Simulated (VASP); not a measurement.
Set up this calculation in VASP 6.6.1, as the native input.

```
Task                   : single point
Functional             : PBE
Potentials or basis    : VASP PAW PBE potentials, release 64 (Mg, Zr_sv, O)
Cutoff                 : 520 eV
k mesh                 : 1 × 1 × 1, shifted
Occupations            : fermi-dirac, width 0.01 eV
Spin                   : no spin polarisation
Dipole correction      : no
Further INCAR settings : LREAL = Auto; ALGO = Normal; EDIFF = 1e-06; NBANDS = 91
```

The structure of Mg15ZrO16 (a cell with a defect) lies in POSCAR:

```
Mg15ZrO16
1.0
   -4.2543812300      4.2543812300      4.2543812300
    4.2543812300     -4.2543812300      4.2543812300
    4.2543812300      4.2543812300     -4.2543812300
Mg Zr O
15 1 16
Direct
   -0.0034561451     -0.0071949660     -0.0034817511
   -0.0020963997      0.2479033557      0.7471373554
   -0.0036781716      0.4999670581      0.5043832887
   -0.0018028145      0.7507562859      0.2502395876
    0.2500624281     -0.0000761669      0.7504591273
    0.2500395717      0.2473512000      0.5028369751
    0.2488707509      0.7515293331     -0.0021560764
    0.5031843569      0.0071817995      0.5043434904
    0.5011975318      0.2480716751      0.2506268872
    0.5029746356      0.4992889870     -0.0032561427
    0.5010142121      0.7508866874      0.7533766208
    0.7494666439     -0.0006151483      0.2497610062
    0.7454581016      0.2480241870     -0.0021864838
    0.7499045025      0.5003759982      0.7506231340
    0.7543812079      0.7516350660      0.5029000187
    0.2498481211      0.4997922078      0.2505649439
   -0.0007767232     -0.0005044036      0.4998125252
   -0.0093550966      0.2394742719      0.2505523343
   -0.0165215667      0.4998191876     -0.0159114822
    0.0005710594      0.7503441130      0.7504900651
    0.2501986048     -0.0002342098      0.2507051469
    0.2494299180      0.2363737415     -0.0126398220
    0.2497416911      0.4997429088      0.7506004669
    0.2508027684      0.7628941181      0.5142839894
    0.5007350453     -0.0001856357      0.0014997295
    0.4989958155      0.2490025941      0.7506079796
    0.5160898788      0.5006605022      0.5174260242
    0.5097093055      0.7591677681      0.2504170770
    0.7502075277      0.0000463974      0.7507186122
    0.7498066297      0.2483929618      0.4989573438
    0.7500019654      0.4996135598      0.2505731598
    0.7498770401      0.7510915494      0.0019840106
```

One way to write it, as run:

INCAR

```
PREC = Accurate
ENCUT = 520
EDIFF = 1E-6
ISMEAR = -1
SIGMA = 0.01
LREAL = Auto
LASPH = T
NELM = 120
ALGO = Normal
ISIF = 2
LWAVE = F
LCHARG = F
GGA = PE
NBANDS = 91
GGA_COMPAT = F
```

KPOINTS

```
Automatic mesh
0
Gamma
  1 1 1
  0.25 0.25 0.25
```

Potentials or basis: VASP PAW PBE potentials, release 64 (Mg, Zr_sv, O).

Command:

```bash
$ cat potpaw_PBE.64/Mg/POTCAR potpaw_PBE.64/Zr_sv/POTCAR potpaw_PBE.64/O/POTCAR > POTCAR
$ mpirun -np 1 vasp_std > vasp.out
```

Results of the run:

```json
{
  "Pressure": "4.5 GPa",
  "Largest force": "0.047 eV/Å"
}
```

Caveat: the k points lie up to 1.04 Å⁻¹ apart, too coarse for converged energies, forces and pressures.

Wall time 3.5 min on 1 thread of Intel Xeon 8481C, on a shared host, peak memory 0.42 GiB.
